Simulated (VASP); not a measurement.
A run of VASP 6.6.1 is set up as follows.

INCAR

```
SYSTEM = Si12N16O
ALGO     = Normal         ! electronic algorithm
EDIFF    = 1E-6           ! SCF threshold, eV
ENCUT    = 520            ! plane-wave cutoff, eV
GGA      = PE             ! functional
GGA_COMPAT= .FALSE.      
ISIF     = 2              ! what is computed and relaxed
ISMEAR   = -1             ! smearing method
LASPH    = .TRUE.         ! aspherical terms in the spheres
LCHARG   = .FALSE.        ! write CHGCAR
LREAL    = .FALSE.        ! projectors in reciprocal space
LWAVE    = .FALSE.        ! write WAVECAR
NBANDS   = 87             ! bands
NELM     = 120            ! most SCF steps
PREC     = Accurate       ! precision mode
SIGMA    = 0.01           ! smearing width, eV
```

Contents of KPOINTS:

```
k-points
0
G
  1 1 1
  0 0 0
```

The input POSCAR:

```
Si12N16O
1.0
    7.6633883300      0.0000000000      0.0000000000
   -3.8316941700      6.6366889800      0.0000000000
    0.0000000000      0.0000000000      5.8522780000
Si N O
12 16 1
Direct
    0.2316667179      0.8245491112      0.3798525976
    0.4047337524      0.2267526781      0.1311361149
    0.8275934719      0.5968634378      0.1301459022
    0.1844248535      0.4095985224      0.3822969449
    0.5963215003      0.7667214804      0.3779130110
    0.7818808111      0.1888708366      0.1505405246
    0.2318169381      0.8215116026      0.8791282642
    0.4087136414      0.2287375534      0.6307367832
    0.8240160002      0.5883652243      0.6266932295
    0.1862295895      0.4116768178      0.8814408680
    0.6088183043      0.7659400667      0.8727633923
    0.7849988060      0.1829633728      0.6311976294
    0.3379795665      0.6705578660      0.3755342791
    0.6681701394      0.3344080168      0.1362554889
    0.9691312912      0.6718167769      0.3796224308
    0.2989512016      0.9647578814      0.1284069212
    0.6703805416      0.7003294887      0.1304972183
    0.3254309911      0.2874571953      0.3811356877
    0.0420719603      0.3358534665      0.1321929683
    0.7179563571      0.0339093787      0.3888145778
    0.3453563056      0.6726905560      0.8802949894
    0.6698907630      0.3278419414      0.6282157136
    0.9669479921      0.6658180025      0.8780428749
    0.2999494734      0.9650123758      0.6310887829
    0.6458546896      0.6678075488      0.6188233027
    0.3367852219      0.2981592185      0.8811901964
    0.0443750112      0.3483004864      0.6324364632
    0.7101788249      0.0498970196      0.8922783572
   -0.1390188117     -0.0153650413     -0.1672449600
```

Potentials or basis: VASP PAW PBE potentials, release 64 (Si, N, O).

Launch:

```bash
$ cat potpaw_PBE.64/Si/POTCAR potpaw_PBE.64/N/POTCAR potpaw_PBE.64/O/POTCAR > POTCAR
$ mpirun -np 1 vasp_gam > vasp.out
```

Predict the band gap on the k mesh.

3.63 eV.

Predict the largest force.

0.270 eV/Å.

What does it give for the pressure?

2.6 GPa.

Stress tensor (GPa, compression positive):
```
-4.68 -1.33  0.32
-1.33 -1.39  1.00
 0.32  1.00 13.93
```

Caveat: the k points lie up to 1.07 Å⁻¹ apart.

The PBE single point behind this (29 atoms in its input) took 56 s (wall time) on one MPI rank of Intel Xeon 6975P-C. The host was shared with other jobs, which can slow a run.
